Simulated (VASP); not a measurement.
# PbO (P4/nmm) in VASP: relaxation of cell and atoms with PBEsol

Aim: the relaxation of cell and atoms of PbO with PBEsol.

Program: VASP 6.6.1. These are calculated values, not measurements. Logs are shortened: lines on timing, memory, paths and dates and some standing lists are left out, and cuts for length are marked.

**1. The cell of the first run**

The structure is tetragonal, space group P4/nmm (No. 129). The conventional cell has a = 4.034 Å, b = 4.034 Å, c = 4.993 Å, α = 90.00°, β = 90.00°, γ = 90.00°. Pb (site symmetry 4mm) has 4 O at 2.34 Å within 3.1 Å. O (site symmetry -4m2) has 4 Pb at 2.34 Å and 4 O at 2.85 Å within 3.1 Å.

**2. Relaxation of cell and atoms, PBEsol**

File INCAR:

```
SYSTEM = PbO
PREC = Accurate
ENCUT = 600
EDIFF = 1E-7
ISMEAR = 0
SIGMA = 0.02
LREAL = .False.
LASPH = .True.
NELM = 60
ALGO = Normal
ISIF = 3
LWAVE = .False.
LCHARG = .False.
GGA = PS
IBRION = 2
NSW = 70
EDIFFG = -0.005
```

File KPOINTS:

```
Automatic mesh
0
Gamma
  8 8 6
  0 0 0
```

File POSCAR:

```
PbO
1.0
    4.0343848701      0.0000000000      0.0000000000
    0.0000000000      4.0343848701      0.0000000000
    0.0000000000      0.0000000000      4.9932161123
Pb O
2 2
Direct
    0.0000000000      0.5000000000      0.2377510660
    0.5000000000      0.0000000000      0.7622489340
    0.0000000000      0.0000000000      0.0000000000
    0.5000000000      0.5000000000      0.0000000000
```

Potentials or basis: VASP PAW PBE potentials, release 64 (Pb_d, O).

Launch:

```console
$ cat potpaw_PBE.64/Pb_d/POTCAR potpaw_PBE.64/O/POTCAR > POTCAR
$ mpirun -np 1 vasp_std > vasp.out
```

OUTCAR:

```text
SYSTEM = PbO
   PREC = Accurate
   ENCUT = 600
   EDIFF = 1E-7
   ISMEAR = 0
   LREAL = .False.
   LASPH = .True.
   NELM = 60
   ISIF = 3
   GGA = PS
   IBRION = 2
   NSW = 70
   EDIFFG = -0.005

 ion  position               nearest neighbor table
   1  0.000  0.500  0.238-   3 2.34   4 2.34   3 2.34   4 2.34   2 3.71   2 3.71   2 3.71   2 3.71
                             2 3.87   2 3.87   2 3.87   2 3.87
   2  0.500  0.000  0.762-   3 2.34   4 2.34   4 2.34   3 2.34   1 3.71   1 3.71   1 3.71   1 3.71
                             1 3.87   1 3.87   1 3.87   1 3.87
   3  0.000  0.000  0.000-   1 2.34   2 2.34   1 2.34   2 2.34
   4  0.500  0.500  0.000-   1 2.34   2 2.34   2 2.34   1 2.34

  LATTYP: Found a simple tetragonal cell.
 ALAT       =     4.0343848701
 C/A-ratio  =     1.2376647923

  Lattice vectors:

 A1 = (   4.0343848701,   0.0000000000,   0.0000000000)
 A2 = (   0.0000000000,   4.0343848701,   0.0000000000)
 A3 = (   0.0000000000,   0.0000000000,   4.9932161123)

Analysis of symmetry for initial positions (statically):
=====================================================================
 Subroutine PRICEL returns:
 Original cell was already a primitive cell.

 Routine SETGRP: Setting up the symmetry group for a
 simple tetragonal supercell.

 Subroutine GETGRP returns: Found 16 space group operations
 (whereof  8 operations were pure point group operations)
 out of a pool of 16 trial point group operations.

The static configuration has the point symmetry D_2d.
 The point group associated with its full space group is D_4h.

Analysis of symmetry for dynamics (positions and initial velocities):
=====================================================================
 Subroutine PRICEL returns:
 Original cell was already a primitive cell.

 Routine SETGRP: Setting up the symmetry group for a
 simple tetragonal supercell.

 Subroutine GETGRP returns: Found 16 space group operations
 (whereof  8 operations were pure point group operations)
 out of a pool of 16 trial point group operations.

The dynamic configuration has the point symmetry D_2d.
 The point group associated with its full space group is D_4h.

 Subroutine INISYM returns: Found 16 space group operations
 (whereof  8 operations are pure point group operations),
 and found     1 'primitive' translations

----------------------------------------------------------------------------------------

                                     Primitive cell

  volume of cell :      81.2709

  direct lattice vectors                    reciprocal lattice vectors
     4.034384870  0.000000000  0.000000000     0.247869262  0.000000000  0.000000000
     0.000000000  4.034384870  0.000000000     0.000000000  0.247869262  0.000000000
     0.000000000  0.000000000  4.993216112     0.000000000  0.000000000  0.200271724

  length of vectors
     4.034384870  4.034384870  4.993216112     0.247869262  0.247869262  0.200271724

  position of ions in fractional coordinates (direct lattice)
     0.000000000  0.500000000  0.237751066
     0.500000000  0.000000000  0.762248934
     0.000000000  0.000000000  0.000000000
     0.500000000  0.500000000  0.000000000

  ion indices of the primitive-cell ions
   primitive index   ion index
                 1           1
                 2           2
                 3           3
                 4           4

----------------------------------------------------------------------------------------

 KPOINTS: Automatic mesh

Automatic generation of k-mesh.
 Grid dimensions read from file:
 generate k-points for:    8    8    6

 Generating k-lattice:

  Cartesian coordinates                     Fractional coordinates (reciprocal lattice)
     0.030983658  0.000000000  0.000000000     0.125000000  0.000000000  0.000000000
     0.000000000  0.030983658  0.000000000     0.000000000  0.125000000  0.000000000
     0.000000000  0.000000000  0.033378621     0.000000000  0.000000000  0.166666667

  Length of vectors
     0.030983658  0.030983658  0.033378621

  Shift w.r.t. Gamma in fractional coordinates (k-lattice)
     0.000000000  0.000000000  0.000000000

 Subroutine IBZKPT returns following result:
 ===========================================

 Found     60 irreducible k-points:

 Following reciprocal coordinates:
            Coordinates               Weight
  0.000000  0.000000  0.000000      1.000000
  0.125000  0.000000  0.000000      4.000000
  0.250000  0.000000  0.000000      4.000000
  0.375000  0.000000  0.000000      4.000000
  0.500000  0.000000  0.000000      2.000000
  0.125000  0.125000  0.000000      4.000000
[... 16 lines left out ...]
  0.375000  0.125000  0.166667     16.000000
  0.500000  0.125000  0.166667      8.000000
 [... further k-points ...]
   k-points           NKPTS =     60   k-points in BZ     NKDIM =     60   number of bands    NBANDS=     24
   number of dos      NEDOS =    301   number of ions     NIONS =      4
   total plane-waves  NPLWV =  40960
   dimension x,y,z NGX =    32 NGY =   32 NGZ =   40
   dimension x,y,z NGXF=    64 NGYF=   64 NGZF=   80
   ions per type =               2   2
   NGX,Y,Z   is equivalent  to a cutoff of  13.19, 13.19, 13.32 a.u.
   NGXF,Y,Z  is equivalent  to a cutoff of  26.37, 26.37, 26.64 a.u.
 SYSTEM =  PbO
   PREC   = accura    normal or accurate (medium, high low for compatibility)
   ISTART =      0    job   : 0-new  1-cont  2-samecut
   ICHARG =      2    charge: 1-file 2-atom 10-const
   ISPIN  =      1    spin polarized calculation?
   LNONCOLLINEAR =      F non collinear calculations
   LSORBIT =      F    spin-orbit coupling
   LASPH  =      T    aspherical Exc in radial PAW
   ENCUT  =  600.0 eV  44.10 Ry    6.64 a.u.   8.06  8.06  9.97*2*pi/ulx,y,z
   NELM   =     60;   NELMIN=  2; NELMDL= -5     # of ELM steps
   EDIFF  = 0.1E-06   stopping-criterion for ELM
   LREAL  =      F    real-space projection
   EDIFFG = -.5E-02   stopping-criterion for IOM
   NSW    =     70    number of steps for IOM
   IBRION =      2    ionic relax: 0-MD 1-quasi-New 2-CG
   NFREE  =      1    steps in history (QN), initial steepest desc. (CG)
   ISIF   =      3    stress and relaxation
   ISYM   =      2    0-nonsym 1-usesym 2-fastsym
   POTIM  = 0.5000    time-step for ionic-motion
   TEBEG  =    0.0;   TEEND  =   0.0 temperature during run
   PSTRESS=    0.0 pullay stress
   NELECT =      40.0000    total number of electrons
   NUPDOWN=      -1.0000    fix difference up-down
   EMIN   =  10.00;   EMAX   =-10.00  energy-range for DOS
   EFERMI =   0.00;   METHOD = LEGACY
   ISMEAR =     0;   SIGMA  =   0.02  broadening in eV -4-tet -1-fermi 0-gaus
   EFERMI_NEDOS =   21; number of points for ismear=-14 and -15
   IALGO  =     38    algorithm
   IMIX   =      4    mixing-type and parameters
     AMIX     =   0.40;   BMIX     =  1.00
     AMIX_MAG =   1.60;   BMIX_MAG =  1.00
  volume/ion in A,a.u.               =      20.32       137.11
  Fermi-wavevector in a.u.,A,eV,Ry     =   1.292557  2.442579 22.731315  1.670705
  Thomas-Fermi vector in A             =   2.424258
   LORBIT       =      0    0 simple, 1 ext, 2 COOP (PROOUT), +10 PAW based schemes
   GGA     = PS    functional components
   LHFCALC =     F    Hartree Fock is set to
   AEXX    =    0.0000 exact exchange contribution
   IVDW    =     0    specifies the selected vdW correction
   LEPSILON=     F    determine dielectric tensor
   LRPA    =     F    only Hartree local field effects (RPA)
 conjugate gradient relaxation of ions
 non-spin polarized calculation
 Gauss-broadening in eV      SIGMA  =   0.02
  energy-cutoff  :      600.00
  volume of cell :       81.27
 maximum number of plane-waves:      2752
   NGX = 17   NGY = 17   NGZ = 19

--------------------------------------- Ionic step        1  -------------------------------------------

 number of electron      40.0000013 magnetization

 Free energy of the ion-electron system (eV)
  ---------------------------------------------------
  ext. energy  EPLUGINS =         0.00000000
  ---------------------------------------------------
  free energy    TOTEN  =       -22.86695295 eV

  energy without entropy =      -22.86695295  energy(sigma->0) =      -22.86695295

 E-fermi :   4.7640     XC(G=0):  -9.9717

 val. band max:        4.6433343055   @ k =   0.1250   0.0000   0.0000
 cond. band min:       5.8548906647   @ k =   0.5000   0.5000   0.0000
 fundamental gap:      1.2115563592
 Fermi energy:         4.7640276906

 k-point     1 :       0.0000    0.0000    0.0000
  band No.  band energies     occupation
      1     -13.3701      2.00000
      2     -12.9090      2.00000
      3     -11.2101      2.00000
      4     -11.2101      2.00000
      5     -11.1548      2.00000
      6     -11.1210      2.00000
[... 637 lines left out ...]
     23      10.2811      0.00000
     24      10.2811      0.00000

 [... further k-points ...]

------------------------ aborting loop because EDIFF is reached ----------------------------------------

  FORCE on cell =-STRESS in cart. coord.  units (eV):
  Direction    XX          YY          ZZ          XY          YZ          ZX
  --------------------------------------------------------------------------------------
  -------------------------------------------------------------------------------------
  Total       -1.0850516     -1.0850516     -0.6746605      0.0000000      0.0000000      0.0000000
  in kB      -21.3907480    -21.3907480    -13.3002816      0.0000000      0.0000000      0.0000000
  external PRESSURE =     -18.6939259 kB  Pullay stress =       0.0000000 kB
[... 289 lines left out ...]
  energy  without entropy=      -22.8797213662  energy(sigma->0) =      -22.87972137

--------------------------------------- Ionic step        9  -------------------------------------------

 number of electron      40.0000005 magnetization

 Free energy of the ion-electron system (eV)
  ---------------------------------------------------
  ext. energy  EPLUGINS =         0.00000000
  ---------------------------------------------------
  free energy    TOTEN  =       -22.87996779 eV

  energy without entropy =      -22.87996779  energy(sigma->0) =      -22.87996779

 E-fermi :   5.0002     XC(G=0): -10.0241

 val. band max:        4.8653830607   @ k =   0.1250   0.0000   0.0000
 cond. band min:       6.0654033570   @ k =   0.5000   0.5000   0.0000
 fundamental gap:      1.2000202963
 Fermi energy:         5.0001552969

 k-point     1 :       0.0000    0.0000    0.0000
  band No.  band energies     occupation
      1     -13.4279      2.00000
      2     -12.8844      2.00000
      3     -11.0637      2.00000
      4     -11.0637      2.00000
      5     -10.9995      2.00000
      6     -10.9827      2.00000
[... 637 lines left out ...]
     23      10.5769      0.00000
     24      10.5769      0.00000

 [... further k-points ...]

------------------------ aborting loop because EDIFF is reached ----------------------------------------

  FORCE on cell =-STRESS in cart. coord.  units (eV):
  Direction    XX          YY          ZZ          XY          YZ          ZX
  --------------------------------------------------------------------------------------
  -------------------------------------------------------------------------------------
  Total        0.0048493      0.0048493      0.0084643      0.0000000      0.0000000      0.0000000
  in kB        0.0968635      0.0968635      0.1690716      0.0000000      0.0000000      0.0000000
  external PRESSURE =       0.1209329 kB  Pullay stress =       0.0000000 kB
[... 19 lines left out ...]
  FREE ENERGIE OF THE ION-ELECTRON SYSTEM (eV)
  ---------------------------------------------------
  free  energy   TOTEN  =       -22.8799677870 eV

  energy  without entropy=      -22.8799677870  energy(sigma->0) =      -22.87996779

 reached required accuracy - stopping structural energy minimisation
```

It took 14 min on 1 thread of Intel Xeon 8259CL, shared host; peak memory 0.29 GiB.

Results:

| Quantity | Value |
| --- | --- |
| Free energy | -22.8800 eV |
| Relaxed volume | 20.05 Å³/atom |
| Relaxed cell | a = 3.989 Å, b = 3.989 Å, c = 5.041 Å, α = 90.00°, β = 90.00°, γ = 90.00° |
| Space group after relaxing (to 0.1 Å) | P4/nmm (No. 129) |
| Energy gained by relaxing | 3.3 meV/atom |
| Ionic steps | 9 |
| Pressure after relaxing | 0.0 GPa |
| Band gap on the k mesh | 1.20 eV (least direct gap 2.22 eV) |

The path:
| step | energy change (eV) | largest force (eV/Å) | pressure (GPa) | volume (Å³) |
| --- | --- | --- | --- | --- |
| 1 | 0.0000 | 0.2914 | -1.87 | 81.27 |
| 2 | -0.0021 | 0.3721 | 1.77 | 78.51 |
| 3 | -0.0114 | 0.0490 | -0.03 | 79.80 |
| 4 | -0.0121 | 0.0214 | -0.01 | 79.71 |
| 5 | -0.0125 | 0.0235 | 0.05 | 79.57 |
| 6 | -0.0125 | 0.0210 | 0.04 | 79.58 |
| 7 | -0.0126 | 0.0192 | 0.04 | 79.64 |
| 8 | -0.0128 | 0.0131 | 0.03 | 79.83 |
| 9 | -0.0130 | 0.0011 | 0.01 | 80.21 |

Final structure:
```
Pb O
1.0
     3.98885    0.00000    0.00000
     0.00000    3.98885    0.00000
     0.00000    0.00000    5.04126
Pb O
2 2
Direct
  0.00000 0.50000 0.23520
  0.50000 0.00000 0.76480
  0.00000 0.00000 0.00000
  0.50000 0.50000 0.00000
```

Caveat: the PAW data sets were made with another functional, which shifts forces and pressure a little; spin-orbit coupling is left out, which moves the levels of the heavy elements. A k mesh can miss the band edges.
